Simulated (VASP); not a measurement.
# Na in VASP: single point with PBE

Aim: the single point of Na with PBE.

Everything below comes from runs of VASP 6.6.1. Logs are shortened: lines on timing, memory, paths and dates and some standing lists are left out, and cuts for length are marked.

## (1) The cell of the first run

The cell holds a sublattice, 1 atom: a = 7.573 Å, b = 7.573 Å, c = 7.573 Å, α = 60.00°, β = 60.00°, γ = 60.00°.

## (2) Single point, PBE

File INCAR:

```
ALGO     = Normal         # electronic algorithm
EDIFF    = 1E-6           # SCF threshold, eV
ENCUT    = 400            # plane-wave cutoff, eV
GGA      = PE             # functional
GGA_COMPAT= False        
ISIF     = 2              # what is computed and relaxed
ISMEAR   = 0              # smearing method
LASPH    = True           # aspherical terms in the spheres
LCHARG   = False          # write CHGCAR
LREAL    = False          # projectors in reciprocal space
LWAVE    = False          # write WAVECAR
NBANDS   = 10             # bands
NELM     = 120            # most SCF steps
PREC     = Accurate       # precision mode
SIGMA    = 0.1            # smearing width, eV
```

File KPOINTS:

```
k-points
0
Gamma
  4 4 4
```

File POSCAR:

```
Na
1.0
    0.0000000000      5.3547410000      5.3547410000
    5.3547410000      0.0000000000      5.3547410000
    5.3547410000      5.3547410000      0.0000000000
Na
1
Direct
    0.5000000000      0.5000000000      0.5000000000
```

Potentials or basis: VASP PAW PBE potentials, release 64 (Na_pv).

The run is started by

```
> cat potpaw_PBE.64/Na_pv/POTCAR > POTCAR
> mpirun -np 1 vasp_std > vasp.out
```

OUTCAR:

```text
EDIFF = 1E-6
   ENCUT = 400
   GGA = PE
   ISIF = 2
   ISMEAR = 0
   LASPH = True
   LREAL = False
   NELM = 120
   PREC = Accurate

 ion  position               nearest neighbor table
   1  0.500  0.500  0.500-

  LATTYP: Found a face centered cubic cell.
 ALAT       =    10.7094820000

  Lattice vectors:

 A1 = (   0.0000000000,   5.3547410000,   5.3547410000)
 A2 = (   5.3547410000,   0.0000000000,   5.3547410000)
 A3 = (   5.3547410000,   5.3547410000,   0.0000000000)

Analysis of symmetry for initial positions (statically):
=====================================================================
 Subroutine PRICEL returns:
 Original cell was already a primitive cell.

 Routine SETGRP: Setting up the symmetry group for a
 face centered cubic supercell.

 Subroutine GETGRP returns: Found 48 space group operations
 (whereof 48 operations were pure point group operations)
 out of a pool of 48 trial point group operations.

The static configuration has the point symmetry O_h .

Analysis of symmetry for dynamics (positions and initial velocities):
=====================================================================
 Subroutine PRICEL returns:
 Original cell was already a primitive cell.

 Routine SETGRP: Setting up the symmetry group for a
 face centered cubic supercell.

 Subroutine GETGRP returns: Found 48 space group operations
 (whereof 48 operations were pure point group operations)
 out of a pool of 48 trial point group operations.

The dynamic configuration has the point symmetry O_h .

 Subroutine INISYM returns: Found 48 space group operations
 (whereof 48 operations are pure point group operations),
 and found     1 'primitive' translations

----------------------------------------------------------------------------------------

                                     Primitive cell

  volume of cell :     307.0757

  direct lattice vectors                    reciprocal lattice vectors
     0.000000000  5.354741000  5.354741000    -0.093375198  0.093375198  0.093375198
     5.354741000  0.000000000  5.354741000     0.093375198 -0.093375198  0.093375198
     5.354741000  5.354741000  0.000000000     0.093375198  0.093375198 -0.093375198

  length of vectors
     7.572747345  7.572747345  7.572747345     0.161730587  0.161730587  0.161730587

  position of ions in fractional coordinates (direct lattice)
     0.500000000  0.500000000  0.500000000

  ion indices of the primitive-cell ions
   primitive index   ion index
                 1           1

----------------------------------------------------------------------------------------

 KPOINTS: k-points

Automatic generation of k-mesh.
 Grid dimensions read from file:
 generate k-points for:    4    4    4

 Generating k-lattice:

  Cartesian coordinates                     Fractional coordinates (reciprocal lattice)
    -0.023343799  0.023343799  0.023343799     0.250000000  0.000000000  0.000000000
     0.023343799 -0.023343799  0.023343799     0.000000000  0.250000000  0.000000000
     0.023343799  0.023343799 -0.023343799     0.000000000  0.000000000  0.250000000

  Length of vectors
     0.040432647  0.040432647  0.040432647

  Shift w.r.t. Gamma in fractional coordinates (k-lattice)
     0.000000000  0.000000000  0.000000000

 Subroutine IBZKPT returns following result:
 ===========================================

 Found      8 irreducible k-points:

 Following reciprocal coordinates:
            Coordinates               Weight
  0.000000  0.000000  0.000000      1.000000
  0.250000  0.000000  0.000000      8.000000
  0.500000  0.000000  0.000000      4.000000
  0.250000  0.250000  0.000000      6.000000
  0.500000  0.250000  0.000000     24.000000
 -0.250000  0.250000  0.000000     12.000000
  0.500000  0.500000  0.000000      3.000000
 -0.250000  0.500000  0.250000      6.000000
   k-points           NKPTS =      8   k-points in BZ     NKDIM =      8   number of bands    NBANDS=     10
   number of dos      NEDOS =    301   number of ions     NIONS =      1
   total plane-waves  NPLWV = 125000
   dimension x,y,z NGX =    50 NGY =   50 NGZ =   50
   dimension x,y,z NGXF=   100 NGYF=  100 NGZF=  100
   ions per type =               1
   NGX,Y,Z   is equivalent  to a cutoff of  10.98, 10.98, 10.98 a.u.
   NGXF,Y,Z  is equivalent  to a cutoff of  21.95, 21.95, 21.95 a.u.
 SYSTEM =  unknown system
   PREC   = accura    normal or accurate (medium, high low for compatibility)
   ISTART =      0    job   : 0-new  1-cont  2-samecut
   ICHARG =      2    charge: 1-file 2-atom 10-const
   ISPIN  =      1    spin polarized calculation?
   LNONCOLLINEAR =      F non collinear calculations
   LSORBIT =      F    spin-orbit coupling
   LASPH  =      T    aspherical Exc in radial PAW
   ENCUT  =  400.0 eV  29.40 Ry    5.42 a.u.  12.35 12.35 12.35*2*pi/ulx,y,z
   NELM   =    120;   NELMIN=  2; NELMDL= -5     # of ELM steps
   EDIFF  = 0.1E-05   stopping-criterion for ELM
   LREAL  =      F    real-space projection
   EDIFFG = 0.1E-04   stopping-criterion for IOM
   NSW    =      0    number of steps for IOM
   IBRION =     -1    ionic relax: 0-MD 1-quasi-New 2-CG
   NFREE  =      0    steps in history (QN), initial steepest desc. (CG)
   ISIF   =      2    stress and relaxation
   ISYM   =      2    0-nonsym 1-usesym 2-fastsym
   POTIM  = 0.5000    time-step for ionic-motion
   TEBEG  =    0.0;   TEEND  =   0.0 temperature during run
   PSTRESS=    0.0 pullay stress
   NELECT =       7.0000    total number of electrons
   NUPDOWN=      -1.0000    fix difference up-down
   EMIN   =  10.00;   EMAX   =-10.00  energy-range for DOS
   EFERMI =   0.00;   METHOD = LEGACY
   ISMEAR =     0;   SIGMA  =   0.10  broadening in eV -4-tet -1-fermi 0-gaus
   EFERMI_NEDOS =   21; number of points for ismear=-14 and -15
   IALGO  =     38    algorithm
   IMIX   =      4    mixing-type and parameters
     AMIX     =   0.40;   BMIX     =  1.00
     AMIX_MAG =   1.60;   BMIX_MAG =  1.00
  volume/ion in A,a.u.               =     307.08      2072.25
  Fermi-wavevector in a.u.,A,eV,Ry     =   0.464186  0.877185  2.931633  0.215469
  Thomas-Fermi vector in A             =   1.452781
   LORBIT       =      0    0 simple, 1 ext, 2 COOP (PROOUT), +10 PAW based schemes
   GGA     = PE    functional components
   LHFCALC =     F    Hartree Fock is set to
   AEXX    =    0.0000 exact exchange contribution
   IVDW    =     0    specifies the selected vdW correction
   LEPSILON=     F    determine dielectric tensor
   LRPA    =     F    only Hartree local field effects (RPA)
 non-spin polarized calculation
 Gauss-broadening in eV      SIGMA  =   0.10
  energy-cutoff  :      400.00
  volume of cell :      307.08
 maximum number of plane-waves:      5601
 NGX is ok and might be reduce to    50
   NGX = 25   NGY = 25   NGZ = 25

 number of electron       7.0000001 magnetization

 Free energy of the ion-electron system (eV)
  ---------------------------------------------------
  ext. energy  EPLUGINS =         0.00000000
  ---------------------------------------------------
  free energy    TOTEN  =        -0.15566301 eV

  energy without entropy =       -0.12664846  energy(sigma->0) =       -0.14115574

 E-fermi :  -2.2362     XC(G=0):  -2.5569

 val. band max:       -2.2501918832   @ k =   0.5000   0.0000   0.0000
 cond. band min:      -2.1851079318   @ k =   0.5000   0.2500   0.0000
 fundamental gap:      0.0650839514
 Fermi energy:        -2.2362376548

 k-point     1 :       0.0000    0.0000    0.0000
  band No.  band energies     occupation
      1     -28.3358      2.00000
      2     -28.3358      2.00000
      3     -28.3358      2.00000
      4      -2.6961      2.00000
      5       0.7706      0.00000
      6       0.7706      0.00000
      7       0.7706      0.00000
      8       1.0569      0.00000
      9       1.9468      0.00000
     10       1.9468      0.00000

 k-point     2 :       0.2500    0.0000    0.0000
  band No.  band energies     occupation
      1     -28.3358      2.00000
      2     -28.3358      2.00000
      3     -28.3357      2.00000
      4      -2.5200      1.99994
      5      -0.3149      0.00000
      6       0.6387      0.00000
      7       0.6387      0.00000
      8       1.2177      0.00000
      9       2.0265      0.00000
     10       2.0265      0.00000

 k-point     3 :       0.5000    0.0000    0.0000
  band No.  band energies     occupation
      1     -28.3358      2.00000
      2     -28.3358      2.00000
      3     -28.3358      2.00000
      4      -2.2502      1.15644
      5      -0.9858      0.00000
      6       0.5520      0.00000
      7       0.5520      0.00000
      8       1.0514      0.00000
      9       1.7806      0.00000
     10       1.7806      0.00000

 k-point     4 :       0.2500    0.2500    0.0000
  band No.  band energies     occupation
      1     -28.3358      2.00000
      2     -28.3358      2.00000
      3     -28.3357      2.00000
      4      -2.4606      1.99849
      5      -0.2023      0.00000
      6       0.3372      0.00000
      7       0.3372      0.00000
      8       1.1978      0.00000
      9       1.2852      0.00000
     10       2.5003      0.00000

 k-point     5 :       0.5000    0.2500    0.0000
  band No.  band energies     occupation
      1     -28.3358      2.00000
      2     -28.3357      2.00000
      3     -28.3357      2.00000
      4      -2.1851      0.46963
      5      -0.7475      0.00000
      6      -0.1791      0.00000
      7       0.2645      0.00000
      8       1.0139      0.00000
      9       1.8471      0.00000
     10       2.3885      0.00000

 k-point     6 :      -0.2500    0.2500    0.0000
  band No.  band energies     occupation
      1     -28.3358      2.00000
      2     -28.3358      2.00000
      3     -28.3357      2.00000
      4      -2.2827      1.48852
      5      -0.6028      0.00000
      6      -0.2383      0.00000
      7       0.5132      0.00000
      8       1.3384      0.00000
      9       2.1449      0.00000
     10       2.1832      0.00000

 k-point     7 :       0.5000    0.5000    0.0000
  band No.  band energies     occupation
      1     -28.3357      2.00000
      2     -28.3357      2.00000
      3     -28.3357      2.00000
      4      -2.0901      0.03871
      5      -0.8242      0.00000
      6       0.0819      0.00000
      7       0.0819      0.00000
      8       0.6381      0.00000
      9       0.8800      0.00000
     10       3.7144      0.00000

 k-point     8 :      -0.2500    0.5000    0.2500
  band No.  band energies     occupation
      1     -28.3357      2.00000
      2     -28.3357      2.00000
      3     -28.3357      2.00000
      4      -2.0748      0.02239
      5      -0.5280      0.00000
      6      -0.5280      0.00000
      7      -0.2454      0.00000
      8       1.6022      0.00000
      9       2.0746      0.00000
     10       2.0746      0.00000

------------------------ aborting loop because EDIFF is reached ----------------------------------------

  FORCE on cell =-STRESS in cart. coord.  units (eV):
  Direction    XX          YY          ZZ          XY          YZ          ZX
  --------------------------------------------------------------------------------------
  -------------------------------------------------------------------------------------
  Total       -0.2995940     -0.2995940     -0.2995940      0.0000000     -0.0000000      0.0000000
  in kB       -1.5631416     -1.5631416     -1.5631416      0.0000000     -0.0000000      0.0000000
  external PRESSURE =      -1.5631416 kB  Pullay stress =       0.0000000 kB

 VOLUME and BASIS-vectors are now :
 -----------------------------------------------------------------------------
  energy-cutoff  :      400.00
  volume of cell :      307.08
      direct lattice vectors                 reciprocal lattice vectors
     0.000000000  5.354741000  5.354741000    -0.093375198  0.093375198  0.093375198
     5.354741000  0.000000000  5.354741000     0.093375198 -0.093375198  0.093375198
     5.354741000  5.354741000  0.000000000     0.093375198  0.093375198 -0.093375198

 POSITION                                       TOTAL-FORCE (eV/Angst)
 -----------------------------------------------------------------------------------
      5.35474      5.35474      5.35474         0.000000      0.000000      0.000000
 -----------------------------------------------------------------------------------
    total drift:                               -0.000000     -0.000000     -0.000000

  FREE ENERGIE OF THE ION-ELECTRON SYSTEM (eV)
  ---------------------------------------------------
  free  energy   TOTEN  =        -0.1556630064 eV

  energy  without entropy=       -0.1266484642  energy(sigma->0) =       -0.14115574
```

It took 25 s on 1 thread of Intel Xeon 8259CL, shared host; peak memory 0.33 GiB.

Results:

- Free energy: -0.1557 eV
- Pressure: -0.2 GPa
- Band gap on the k mesh: zero (an odd number of electrons rules out a gap without spin polarisation)

Levels at points of the mesh, in eV from the Fermi level:
```tsv
k point	band 1	band 2	band 3	band 4	band 5	band 6	band 7	band 8	band 9
(0.00, 0.00, 0.00)	-26.10	-26.10	-26.10	-0.46	3.01	3.01	3.01	3.29	4.18
(0.50, 0.00, 0.00)	-26.10	-26.10	-26.10	-0.01	1.25	2.79	2.79	3.29	4.02
(0.50, 0.50, 0.00)	-26.10	-26.10	-26.10	0.15	1.41	2.32	2.32	2.87	3.12
```

The gap in the log of VASP goes by the Fermi energy; the results here count the filled bands.